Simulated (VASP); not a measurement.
Here is a VASP 6.6.1 calculation.

File POSCAR:

```
MgO
1.0
    2.8633843635      0.0000000000      0.0000000000
   -1.4316921818      2.4797635996      0.0000000000
    0.0000000000      0.0000000000      4.9881520406
Mg O
2 2
Direct
    0.0000000000      0.0000000000      0.0000000000
    0.0000000000      0.0000000000      0.5000000000
    0.3333333333      0.6666666667      0.2500000000
    0.6666666667      0.3333333333      0.7500000000
```

INCAR.step1

```
  PREC = Accurate
  ENCUT = 920
  ISMEAR = 0
  SIGMA = 0.01
  LREAL = F
  LASPH = T
  NELM = 120
  NBANDS = 24
  GGA = PE
  ALGO = Normal
  EDIFF = 1E-5
  LWAVE = T
  LCHARG = F
  GGA_COMPAT = F
```

INCAR.step2

```
  PREC = Accurate
  ENCUT = 920
  EDIFF = 1E-6
  ISMEAR = 0
  SIGMA = 0.01
  LREAL = F
  LASPH = T
  NELM = 120
  ALGO = Normal
  ISIF = 2
  LWAVE = F
  LCHARG = T
  METAGGA = R2SCAN
  LMIXTAU = T
  LELF = T
  LVHAR = T
  NBANDS = 24
  ISTART = 1
  GGA_COMPAT = F
```

File KPOINTS:

```
regular mesh
0
Gamma
  9 9 4
```

Potentials or basis: VASP PAW PBE potentials, release 64 (Mg_sv, O).

Launch:

```bash
$ cat potpaw_PBE.64/Mg_sv/POTCAR potpaw_PBE.64/O/POTCAR > POTCAR
$ cp INCAR.step1 INCAR
$ mpirun -np 1 vasp_std > vasp.out
$ cp INCAR.step2 INCAR
$ mpirun -np 1 vasp_std > vasp.out
```

Question: Predict the band gap on the k mesh.

Answer: 5.98 eV.

Question: What does it give for the pressure?

Answer: 12.0 GPa.

Stress tensor (GPa, compression positive):
```
11.61  0.00  0.00
 0.00 11.61  0.00
 0.00  0.00 12.88
```

Caveat: the cell stands under pressure; the PAW data sets were made with another functional, which shifts forces and pressure a little.

Cost: the r2SCAN single point behind this (4 atoms in its input) took 3.6 min (wall time) on one MPI rank of Intel Xeon Platinum 8259CL (Skylake/Cascade Lake). The host was shared, so the time is rough.
